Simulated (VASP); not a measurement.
A run of VASP 6.6.1 is set up as follows.

The input INCAR:

```
SYSTEM = Pb
PREC = Accurate
ENCUT = 520
EDIFF = 1E-7
ISMEAR = -1
SIGMA = 0.02
LREAL = .FALSE.
LASPH = .TRUE.
NELM = 80
ALGO = Normal
ISIF = 2
LWAVE = .FALSE.
LCHARG = .TRUE.
GGA = CA
LELF = .TRUE.
LVHAR = .TRUE.
NBANDS = 13
```

The input KPOINTS:

```
regular mesh
0
G
  9 9 9
  0 0 0
```

The input POSCAR:

```
Pb
1.0
    0.0000000000      2.4387672913      2.4387672913
    2.4387672913      0.0000000000      2.4387672913
    2.4387672913      2.4387672913      0.0000000000
Pb
1
Direct
    0.0000000000      0.0000000000      0.0000000000
```

Potentials or basis: VASP PAW LDA potentials, release 64 (Pb_d).

Launch:

```console
$ cat potpaw_LDA.64/Pb_d/POTCAR > POTCAR
$ mpirun -np 1 vasp_std > vasp.out
```

Task: Estimate the pressure.

Result: 0.1 GPa.

Task: Estimate the band gap on the k mesh.

Result: Zero (bands 7 and 8 overlap by 9.34 eV).

Caveat: spin-orbit coupling is left out, which moves the levels of the heavy elements.

Cost: a run of the LDA single point behind this took 6.3 s on one MPI rank of Intel Xeon 6975P-C (Granite Rapids). The host was shared, so the time is rough.
